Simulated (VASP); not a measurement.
MgS: relaxation of the atoms with PBEsol

The system is MgS.

```
Mg S
1.0
     3.99641    0.00000    0.00000
     0.00000    5.65178    0.00000
     0.00000    0.00000    3.99641
Mg S
2 2
Direct
  0.00000 0.00000 0.00000
  0.50000 0.50000 0.50000
  0.00000 0.25000 0.50000
  0.50000 0.75000 0.00000
```

```json
{"Program": "VASP 6.6.1", "Task": "relaxation of the atoms", "Functional": "PBEsol", "Potentials or basis": "VASP PAW PBE potentials, release 64 (Mg, S)", "Cutoff": "520 eV", "k mesh": "6 × 4 × 6", "Occupations": "gaussian, width 0.02 eV", "Spin": "no spin polarisation", "Dipole correction": "no", "Further INCAR settings": "ALGO = Normal; EDIFF = 1e-07; IBRION = 2; EDIFFG = -0.005; NSW = 80"}
```

```
Pressure after relaxing : -0.1 GPa
Band gap on the k mesh  : 3.32 eV
```

Final structure:
```yaml
crystal:
  lattice:
    - [3.99641, 0.00000, 0.00000]
    - [0.00000, 5.65178, 0.00000]
    - [0.00000, 0.00000, 3.99641]
  atoms:
    - { symbol: Mg, position: [0.00000, 0.00000, 0.00000] }
    - { symbol: Mg, position: [0.50000, 0.50000, 0.50000] }
    - { symbol: S, position: [0.00000, 0.25000, 0.50000] }
    - { symbol: S, position: [0.50000, 0.75000, 0.00000] }
```

Levels at points of the mesh, in eV from the valence-band top:
| k point | band 4 | band 5 | band 6 | band 7 | band 8 | band 9 | band 10 | band 11 | band 12 |
| --- | --- | --- | --- | --- | --- | --- | --- | --- | --- |
| (0.00, 0.00, 0.00) | -1.06 | -1.06 | 0.00 | 0.00 | 0.00 | 3.32 | 3.71 | 5.55 | 7.89 |
| (0.50, 0.00, 0.00) | -2.48 | -1.43 | -1.43 | -0.35 | -0.35 | 6.28 | 6.28 | 6.71 | 6.71 |
| (0.00, 0.50, 0.00) | -1.79 | -0.58 | -0.58 | -0.58 | -0.58 | 5.03 | 5.03 | 6.45 | 6.45 |
| (0.50, 0.50, 0.00) | -3.20 | -0.33 | -0.33 | -0.33 | -0.33 | 5.01 | 5.01 | 7.55 | 7.55 |
| (0.50, 0.00, 0.50) | -2.87 | -1.06 | -1.06 | -1.06 | -1.06 | 3.71 | 3.71 | 5.55 | 5.55 |
| (0.50, 0.50, 0.50) | -2.33 | -1.89 | -1.89 | -1.37 | -1.37 | 5.39 | 5.39 | 7.92 | 7.92 |

It took 39 s on 1 thread of Intel Xeon 8481C (shared host), peak memory 0.2 GiB.

Caveat: the relaxation stopped at its first step, so nothing moved; the PAW data sets were made with another functional, which shifts forces and pressure a little. A k mesh can miss the band edges.
